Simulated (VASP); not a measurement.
# ZnO (zincite) (P1) in VASP: further runs

ZnO (zincite) is run at these levels: PBE; tasks: single point.

Everything below comes from runs of VASP 6.6.1. Logs are shortened: lines on timing, memory, paths and dates and some standing lists are left out, and cuts for length are marked.

## Step 1: The cell of the first run

The typed cell holds 16 atoms: a = 6.499 Å, b = 6.499 Å, c = 5.234 Å, α = 90.00°, β = 90.00°, γ = 120.00°.

## Step 2: Single point, PBE

INCAR

```
SYSTEM = ZnO
PREC = Accurate
ENCUT = 520
EDIFF = 1E-7
ISMEAR = -1
SIGMA = 0.02
LREAL = Auto
LASPH = .TRUE.
NELM = 100
ALGO = Normal
ISIF = 2
LWAVE = .FALSE.
LCHARG = .TRUE.
GGA = PE
LELF = .TRUE.
LVHAR = .TRUE.
NBANDS = 86
```

KPOINTS

```
Automatic mesh
0
G
  3 3 4
  0 0 0
```

POSCAR

```
ZnO
1.0
    6.4988490000      0.0000000000      0.0000000000
   -3.2494250000      5.6281690000      0.0000000000
    0.0000000000      0.0000000000      5.2335790000
Zn O
8 8
Direct
    0.1673055264      0.3342426285      0.5007632444
    0.3307073197      0.1638692797     -0.0016090327
    0.1674689560      0.8314146217      0.5018898157
    0.3327708881      0.6665535452      0.0027856654
    0.6673548522      0.3342358767      0.4962787416
    0.8349793629      0.1679715019     -0.0011718558
    0.6644938638      0.8351170692      0.5008238148
    0.8343532114      0.6664140682     -0.0017177538
    0.3323499397      0.1637191421      0.3711798370
    0.1676059268      0.3264791800      0.8872765654
    0.3326059891      0.6718961353      0.3816176272
    0.1688098556      0.8329968414      0.8801122521
    0.8363698772      0.1650490595      0.3822059436
    0.6666007305      0.3331323207      0.8777522991
    0.8307587529      0.6628482549      0.3737178707
    0.6672173117      0.8404147068      0.8803772715
```

Potentials or basis: VASP PAW PBE potentials, release 64 (Zn, O).

Launch:

```bash
$ cat potpaw_PBE.64/Zn/POTCAR potpaw_PBE.64/O/POTCAR > POTCAR
$ mpirun -np 1 vasp_std > vasp.out
```

OUTCAR:

```text
SYSTEM = ZnO
   PREC = Accurate
   ENCUT = 520
   EDIFF = 1E-7
   ISMEAR = -1
   LREAL = Auto
   LASPH = .TRUE.
   NELM = 100
   ISIF = 2
   GGA = PE

 ion  position               nearest neighbor table
   1  0.167  0.334  0.501-  13 1.96  11 2.00   9 2.01  10 2.02
   2  0.331  0.164  0.998-  10 1.92   9 1.95  12 1.96  14 1.99
   3  0.167  0.831  0.502-  11 1.93  12 1.98   9 1.99  15 2.01
   4  0.333  0.667  0.003-  12 1.97  11 1.98  16 1.99  10 2.01
   5  0.667  0.334  0.496-  15 1.96  13 1.99   9 2.00  14 2.00
   6  0.835  0.168  0.999-  16 1.95  10 1.96  14 1.98  13 2.01
[... 8 lines left out ...]
  15  0.831  0.663  0.374-   5 1.96   8 1.97   3 2.01   7 2.02
  16  0.667  0.840  0.880-   6 1.95   7 1.99   4 1.99   8 2.02

  LATTYP: Found a hexagonal cell.
 ALAT       =     6.4988490000
 C/A-ratio  =     0.8053086016

  Lattice vectors:

 A1 = (   6.4988490000,   0.0000000000,   0.0000000000)
 A2 = (  -3.2494250000,   5.6281690000,   0.0000000000)
 A3 = (   0.0000000000,   0.0000000000,   5.2335790000)

Analysis of symmetry for initial positions (statically):
=====================================================================
 Subroutine PRICEL returns:
 Original cell was already a primitive cell.

 Routine SETGRP: Setting up the symmetry group for a
 hexagonal supercell.

 Subroutine GETGRP returns: Found  1 space group operations
 (whereof  1 operations were pure point group operations)
 out of a pool of 24 trial point group operations.

The static configuration has the point symmetry C_1 .

Analysis of symmetry for dynamics (positions and initial velocities):
=====================================================================
 Subroutine PRICEL returns:
 Original cell was already a primitive cell.

 Routine SETGRP: Setting up the symmetry group for a
 hexagonal supercell.

 Subroutine GETGRP returns: Found  1 space group operations
 (whereof  1 operations were pure point group operations)
 out of a pool of 24 trial point group operations.

The dynamic configuration has the point symmetry C_1 .

 Subroutine INISYM returns: Found  1 space group operations
 (whereof  1 operations are pure point group operations),
 and found     1 'primitive' translations

----------------------------------------------------------------------------------------

                                     Primitive cell

  volume of cell :     191.4266

  direct lattice vectors                    reciprocal lattice vectors
     6.498849000  0.000000000  0.000000000     0.153873401  0.088838853  0.000000000
    -3.249425000  5.628169000  0.000000000     0.000000000  0.177677678  0.000000000
     0.000000000  0.000000000  5.233579000     0.000000000  0.000000000  0.191073833

  length of vectors
     6.498849000  6.498849831  5.233579000     0.177677701  0.177677678  0.191073833

  position of ions in fractional coordinates (direct lattice)
     0.167305526  0.334242629  0.500763244
     0.330707320  0.163869280  0.998390967
     0.167468956  0.831414622  0.501889816
     0.332770888  0.666553545  0.002785665
     0.667354852  0.334235877  0.496278742
     0.834979363  0.167971502  0.998828144
[... 8 lines left out ...]
     0.830758753  0.662848255  0.373717871
     0.667217312  0.840414707  0.880377272

  ion indices of the primitive-cell ions
   primitive index   ion index
                 1           1
                 2           2
                 3           3
                 4           4
                 5           5
                 6           6
[... 8 lines left out ...]
                15          15
                16          16

----------------------------------------------------------------------------------------

 KPOINTS: Automatic mesh

Automatic generation of k-mesh.
 Grid dimensions read from file:
 generate k-points for:    3    3    4

 Generating k-lattice:

  Cartesian coordinates                     Fractional coordinates (reciprocal lattice)
     0.051291134  0.029612951  0.000000000     0.333333333  0.000000000  0.000000000
     0.000000000  0.059225893  0.000000000     0.000000000  0.333333333  0.000000000
     0.000000000  0.000000000  0.047768458     0.000000000  0.000000000  0.250000000

  Length of vectors
     0.059225900  0.059225893  0.047768458

  Shift w.r.t. Gamma in fractional coordinates (k-lattice)
     0.000000000  0.000000000  0.000000000

 Subroutine IBZKPT returns following result:
 ===========================================

 Found     19 irreducible k-points:

 Following reciprocal coordinates:
            Coordinates               Weight
  0.000000  0.000000  0.000000      1.000000
  0.333333  0.000000  0.000000      2.000000
  0.000000  0.333333  0.000000      2.000000
 -0.333333  0.333333  0.000000      2.000000
  0.333333  0.333333  0.000000      2.000000
  0.000000  0.000000  0.250000      2.000000
[... 11 lines left out ...]
 -0.333333  0.333333  0.500000      2.000000
  0.333333  0.333333  0.500000      2.000000
   k-points           NKPTS =     19   k-points in BZ     NKDIM =     19   number of bands    NBANDS=     86
   number of dos      NEDOS =    301   number of ions     NIONS =     16
   total plane-waves  NPLWV =  92160
   dimension x,y,z NGX =    48 NGY =   48 NGZ =   40
   dimension x,y,z NGXF=    96 NGYF=   96 NGZF=   80
   ions per type =               8   8
   NGX,Y,Z   is equivalent  to a cutoff of  12.28, 12.28, 12.71 a.u.
   NGXF,Y,Z  is equivalent  to a cutoff of  24.56, 24.56, 25.41 a.u.
 SYSTEM =  ZnO
   PREC   = accura    normal or accurate (medium, high low for compatibility)
   ISTART =      0    job   : 0-new  1-cont  2-samecut
   ICHARG =      2    charge: 1-file 2-atom 10-const
   ISPIN  =      1    spin polarized calculation?
   LNONCOLLINEAR =      F non collinear calculations
   LSORBIT =      F    spin-orbit coupling
   LASPH  =      T    aspherical Exc in radial PAW
   ENCUT  =  520.0 eV  38.22 Ry    6.18 a.u.  12.08 12.08  9.73*2*pi/ulx,y,z
   NELM   =    100;   NELMIN=  2; NELMDL= -5     # of ELM steps
   EDIFF  = 0.1E-06   stopping-criterion for ELM
   LREAL  =      T    real-space projection
   EDIFFG = 0.1E-05   stopping-criterion for IOM
   NSW    =      0    number of steps for IOM
   IBRION =     -1    ionic relax: 0-MD 1-quasi-New 2-CG
   NFREE  =      0    steps in history (QN), initial steepest desc. (CG)
   ISIF   =      2    stress and relaxation
   ISYM   =      2    0-nonsym 1-usesym 2-fastsym
   POTIM  = 0.5000    time-step for ionic-motion
   TEBEG  =    0.0;   TEEND  =   0.0 temperature during run
   PSTRESS=    0.0 pullay stress
   NELECT =     144.0000    total number of electrons
   NUPDOWN=      -1.0000    fix difference up-down
   EMIN   =  10.00;   EMAX   =-10.00  energy-range for DOS
   EFERMI =   0.00;   METHOD = LEGACY
   ISMEAR =    -1;   SIGMA  =   0.02  broadening in eV -4-tet -1-fermi 0-gaus
   EFERMI_NEDOS =   21; number of points for ismear=-14 and -15
   IALGO  =     38    algorithm
   IMIX   =      4    mixing-type and parameters
     AMIX     =   0.40;   BMIX     =  1.00
     AMIX_MAG =   1.60;   BMIX_MAG =  1.00
  volume/ion in A,a.u.               =      11.96        80.74
  Fermi-wavevector in a.u.,A,eV,Ry     =   1.488886  2.813587 30.161157  2.216782
  Thomas-Fermi vector in A             =   2.601864
   LORBIT       =      0    0 simple, 1 ext, 2 COOP (PROOUT), +10 PAW based schemes
   GGA     = PE    functional components
   LHFCALC =     F    Hartree Fock is set to
   AEXX    =    0.0000 exact exchange contribution
   IVDW    =     0    specifies the selected vdW correction
   LEPSILON=     F    determine dielectric tensor
   LRPA    =     F    only Hartree local field effects (RPA)
 non-spin polarized calculation
  energy-cutoff  :      520.00
  volume of cell :      191.43
 maximum number of plane-waves:      5190
   NGX = 25   NGY = 25   NGZ = 19

 number of electron     144.0000064 magnetization

 Free energy of the ion-electron system (eV)
  ---------------------------------------------------
  ext. energy  EPLUGINS =         0.00000000
  ---------------------------------------------------
  free energy    TOTEN  =       -71.23921243 eV

  energy without entropy =      -71.23921243  energy(sigma->0) =      -71.23921243

 E-fermi :   1.5545     XC(G=0): -10.8823

 val. band max:        1.1654344651   @ k =   0.0000   0.0000   0.0000
 cond. band min:       1.9297103635   @ k =   0.0000   0.0000   0.0000
 fundamental gap:      0.7642758984
 Fermi energy:         1.5545100799

 k-point     1 :       0.0000    0.0000    0.0000
  band No.  band energies     occupation
      1     -16.9026      2.00000
      2     -16.2705      2.00000
      3     -16.2482      2.00000
      4     -16.2102      2.00000
      5     -16.1484      2.00000
      6     -16.0088      2.00000
[... 76 lines left out ...]
     83       8.7769      0.00000
     84       9.3350      0.00000

 k-point     2 :       0.3333    0.0000    0.0000
  band No.  band energies     occupation
      1     -16.7625      2.00000
      2     -16.4319      2.00000
      3     -16.2502      2.00000
      4     -16.2348      2.00000
      5     -16.1120      2.00000
      6     -16.0141      2.00000
[... 1468 lines left out ...]
     83       9.7587      0.00000
     84       9.8482      0.00000

 k-point    19 :       0.3333    0.3333    0.5000
  band No.  band energies     occupation
      1     -16.3862      2.00000
      2     -16.3405      2.00000
      3     -16.2898      2.00000
      4     -16.2457      2.00000
      5     -16.2158      2.00000
      6     -16.1949      2.00000
[... 76 lines left out ...]
     83       9.8708      0.00000
     84       9.9607      0.00000
 [bands above 84 left out]

------------------------ aborting loop because EDIFF is reached ----------------------------------------

  FORCE on cell =-STRESS in cart. coord.  units (eV):
  Direction    XX          YY          ZZ          XY          YZ          ZX
  --------------------------------------------------------------------------------------
  -------------------------------------------------------------------------------------
  Total        6.0497488      6.4680138      6.4503180     -0.2224109     -0.0686973      0.1351599
  in kB       50.6343878     54.1351270     53.9870186     -1.8615055     -0.5749737      1.1312435
  external PRESSURE =      52.9188445 kB  Pullay stress =       0.0000000 kB

 VOLUME and BASIS-vectors are now :
 -----------------------------------------------------------------------------
  energy-cutoff  :      520.00
  volume of cell :      191.43
      direct lattice vectors                 reciprocal lattice vectors
     6.498849000  0.000000000  0.000000000     0.153873401  0.088838853  0.000000000
    -3.249425000  5.628169000  0.000000000     0.000000000  0.177677678  0.000000000
     0.000000000  0.000000000  5.233579000     0.000000000  0.000000000  0.191073833

 POSITION                                       TOTAL-FORCE (eV/Angst)
 -----------------------------------------------------------------------------------
      0.00120      1.88117      2.62078         0.227041     -0.022651      0.088703
      1.61674      0.92228      5.22516         0.439406     -0.008372     -0.043525
     -1.61326      4.67934      2.62668        -0.480708      0.216759     -0.043645
     -0.00329      3.75148      0.01458         0.157860     -0.132694     -0.098322
      3.25096      1.88114      2.59731        -0.044825     -0.220977      0.060561
      4.88059      0.94537      5.22745        -0.150257      0.142048      0.190728
[... 8 lines left out ...]
      3.24510      3.73062      1.95588        -0.062077      0.352495      0.324456
      1.60528      4.73000      4.60752         0.171906     -0.560901     -0.026264
 -----------------------------------------------------------------------------------
    total drift:                                0.002293      0.006730     -0.005070

  FREE ENERGIE OF THE ION-ELECTRON SYSTEM (eV)
  ---------------------------------------------------
  free  energy   TOTEN  =       -71.2392124258 eV

  energy  without entropy=      -71.2392124255  energy(sigma->0) =      -71.23921243
```

Wall time 4.6 min (1 thread of Intel Xeon 6975P-C (Granite Rapids), shared host); peak memory 0.4 GiB.

What came out:

```
Free energy            : -71.2392 eV
Pressure               : 5.3 GPa
Largest force          : 0.882 eV/Å
Band gap on the k mesh : 0.76 eV
```

Forces in eV/Å, atoms in the order of the input:
```
Zn   0.227 -0.023  0.089
Zn   0.439 -0.008 -0.044
Zn  -0.481  0.217 -0.044
Zn   0.158 -0.133 -0.098
Zn  -0.045 -0.221  0.061
Zn  -0.150  0.142  0.191
Zn   0.297 -0.158  0.002
Zn  -0.205  0.065 -0.158
O   -0.056  0.130  0.607
O   -0.332  0.647 -0.500
O    0.331 -0.487 -0.058
O   -0.124 -0.198 -0.123
O   -0.174  0.196 -0.142
O    0.005  0.040 -0.080
O   -0.062  0.352  0.324
O    0.172 -0.561 -0.026
```

## Step 3: Single point, PBE

This run uses another cell than the first one, of 12.36 Å³/atom, 1.033 times its volume.

INCAR

```
SYSTEM = ZnO
PREC = Accurate ; ENCUT = 520
EDIFF = 1E-6 ; ISMEAR = -1
SIGMA = 0.02 ; LREAL = Auto
LASPH = .TRUE. ; NELM = 60
ALGO = Normal ; ISIF = 2
LWAVE = .FALSE. ; LCHARG = .FALSE.
GGA = PE ; NBANDS = 86
```

KPOINTS

```
regular mesh
0
G
  3 3 4
  0 0 0
```

POSCAR

```
ZnO
1.0
    6.5703720000      0.0000000000      0.0000000000
   -3.2851860000      5.6901090000      0.0000000000
    0.0000000000      0.0000000000      5.2911770000
Zn O
8 8
Direct
    0.1675477117      0.3349255700      0.5008987603
    0.3284693222      0.1608136153     -0.0024588102
    0.1678149617      0.8300478954      0.5037537017
    0.3319217400      0.6664765121      0.0054481262
    0.6671238449      0.3346087043      0.4935763820
    0.8357141967      0.1688124076     -0.0013341077
    0.6625881963      0.8366679795      0.5020092883
    0.8351285767      0.6657462977     -0.0034616117
    0.3316127732      0.1613626382      0.3657458445
    0.1666546047      0.3210307571      0.8922460919
    0.3332977412      0.6754768670      0.3864236634
    0.1702056479      0.8315058639      0.8801563433
    0.8380986302      0.1660748502      0.3853919459
    0.6673399685      0.3340918425      0.8773263491
    0.8277868713      0.6597634597      0.3709414748
    0.6677806557      0.8448027973      0.8811268268
```

Potentials or basis: VASP PAW PBE potentials, release 64 (Zn, O).

Launch:

```bash
$ cat potpaw_PBE.64/Zn/POTCAR potpaw_PBE.64/O/POTCAR > POTCAR
$ mpirun -np 1 vasp_std > vasp.out
```

It took 5.4 min on 1 thread of Intel Xeon 6975P-C (Granite Rapids), shared host; peak memory 0.41 GiB.

It converged, with:

```yaml
Free_energy: -71.2155 eV
Pressure: 1.0 GPa
Largest_force: 1.322 eV/Å
Band_gap_on_the_k_mesh: 0.70 eV
```

Forces in eV/Å, atoms in the order of the input:
```
Zn   0.325 -0.089  0.127
Zn   0.653  0.030 -0.091
Zn  -0.754  0.330 -0.114
Zn   0.313 -0.204 -0.088
Zn  -0.084 -0.297  0.148
Zn  -0.235  0.188  0.277
Zn   0.496 -0.126  0.013
Zn  -0.311  0.110 -0.118
O   -0.106  0.173  0.956
O   -0.455  1.019 -0.709
O    0.445 -0.757 -0.284
O   -0.218 -0.244 -0.137
O   -0.197  0.172 -0.247
O   -0.031 -0.027 -0.138
O   -0.038  0.572  0.410
O    0.196 -0.848 -0.004
```

Stress tensor (GPa, compression positive):
```
 0.87 -0.32  0.18
-0.32  1.13 -0.01
 0.18 -0.01  0.88
```

Levels at points of the mesh, in eV from the valence-band top:
| k point | band 70 | band 71 | band 72 | band 73 | band 74 | band 75 |
| --- | --- | --- | --- | --- | --- | --- |
| (0.00, 0.00, 0.00) | -0.08 | 0.00 | 0.00 | 0.70 | 5.02 | 5.41 |
| (0.00, 0.00, 0.50) | -0.40 | -0.35 | -0.34 | 3.30 | 3.35 | 5.48 |

Caveat: forces of over 1 eV/Å act on the atoms, so gaps and moduli don't describe the material at rest.

## Step 4: Single point, PBE

This run uses another cell than the first one, of 12.69 Å³/atom, 1.061 times its volume.

INCAR

```
SYSTEM = ZnO
ALGO = Normal ; EDIFF = 1E-7
ENCUT = 520 ; GGA = PE
ISIF = 2 ; ISMEAR = -1
LASPH = .True. ; LCHARG = .False.
LREAL = Auto ; LWAVE = .False.
NBANDS = 86 ; NELM = 80
PREC = Accurate ; SIGMA = 0.02
```

KPOINTS

```
k-points
0
Gamma
  3 3 4
  0 0 0
```

POSCAR

```
ZnO
1.0
    6.6273640000      0.0000000000      0.0000000000
   -3.3136820000      5.7394660000      0.0000000000
    0.0000000000      0.0000000000      5.3370730000
Zn O
8 8
Direct
    0.1668806893      0.3348010076      0.5006785555
    0.3272837731      0.1580760301     -0.0024745774
    0.1682976994      0.8297036693      0.5049067157
    0.3312462390      0.6658307585      0.0073718310
    0.6664676219      0.3347344509      0.4917899755
    0.8363250906      0.1692092958     -0.0007543461
    0.6609256165      0.8376044043      0.5018612262
    0.8349435112      0.6647386708     -0.0052658077
    0.3319534532      0.1606555383      0.3672902732
    0.1660696970      0.3211479953      0.8942632038
    0.3323247979      0.6756370715      0.3909000308
    0.1689252412      0.8286471250      0.8794614576
    0.8405667055      0.1689406297      0.3870934499
    0.6671885385      0.3345177060      0.8783228185
    0.8255870938      0.6587461273      0.3704161438
    0.6665241870      0.8448817364      0.8830390740
```

Launch:

```bash
$ cat potpaw_PBE.64/Zn/POTCAR potpaw_PBE.64/O/POTCAR > POTCAR
$ mpirun -np 1 vasp_std > vasp.out
```

It took 5 min on 1 thread of Intel Xeon 6975P-C (Granite Rapids), shared host; peak memory 0.42 GiB.

It converged, with:

```
Free energy            : -71.1607 eV
Pressure               : -2.2 GPa
Largest force          : 1.152 eV/Å
Band gap on the k mesh : 0.66 eV
```

Forces in eV/Å, atoms in the order of the input:
```
Zn   0.394 -0.085  0.190
Zn   0.540  0.115 -0.045
Zn  -0.863  0.328 -0.154
Zn   0.331 -0.185 -0.057
Zn  -0.052 -0.245  0.226
Zn  -0.268  0.138  0.236
Zn   0.570 -0.054  0.070
Zn  -0.362  0.114  0.006
O   -0.158  0.147  0.798
O   -0.288  0.898 -0.661
O    0.503 -0.768 -0.454
O   -0.222 -0.117 -0.031
O   -0.300 -0.017 -0.264
O   -0.035 -0.133 -0.186
O    0.004  0.640  0.384
O    0.206 -0.776 -0.057
```

Stress tensor (GPa, compression positive):
```
-2.09 -0.14  0.11
-0.14 -1.99  0.06
 0.11  0.06 -2.59
```

Levels at points of the mesh, in eV from the valence-band top:
| k point | band 69 | band 70 | band 71 | band 72 | band 73 | band 74 | band 75 | band 76 |
| --- | --- | --- | --- | --- | --- | --- | --- | --- |
| (0.00, 0.00, 0.00) | -0.69 | -0.08 | 0.00 | 0.00 | 0.66 | 4.92 | 5.32 | 5.47 |
| (0.00, 0.00, 0.50) | -0.38 | -0.37 | -0.33 | -0.32 | 3.24 | 3.28 | 5.41 | 5.50 |

Caveat: forces of over 1 eV/Å act on the atoms, so gaps and moduli don't describe the material at rest.

## Step 5: Overview

```csv
cell,gap on the mesh (eV),pressure (GPa),largest force (eV/Å)
"a = 6.499, b = 6.499, c = 5.234 Å, angles 90.0, 90.0, 120.0°, 16 atoms",0.76,5.3,0.88
"a = 6.570, b = 6.570, c = 5.291 Å, angles 90.0, 90.0, 120.0°, 16 atoms",0.70,1.0,1.32
"a = 6.627, b = 6.627, c = 5.337 Å, angles 90.0, 90.0, 120.0°, 16 atoms",0.66,-2.2,1.15
```

Alike in all rows: task single point; level PBE; potentials or basis VASP PAW PBE potentials, release 64 (Zn, O); no spin polarisation; k mesh 3 × 3 × 4; cutoff (eV) 520; smearing fermi-dirac 0.02 eV.

Caveats: forces of over 1 eV/Å act on the atoms, so gaps and moduli don't describe the material at rest (some runs).

Total energies depend on the potentials used, so only differences within one code and one set of settings carry meaning.
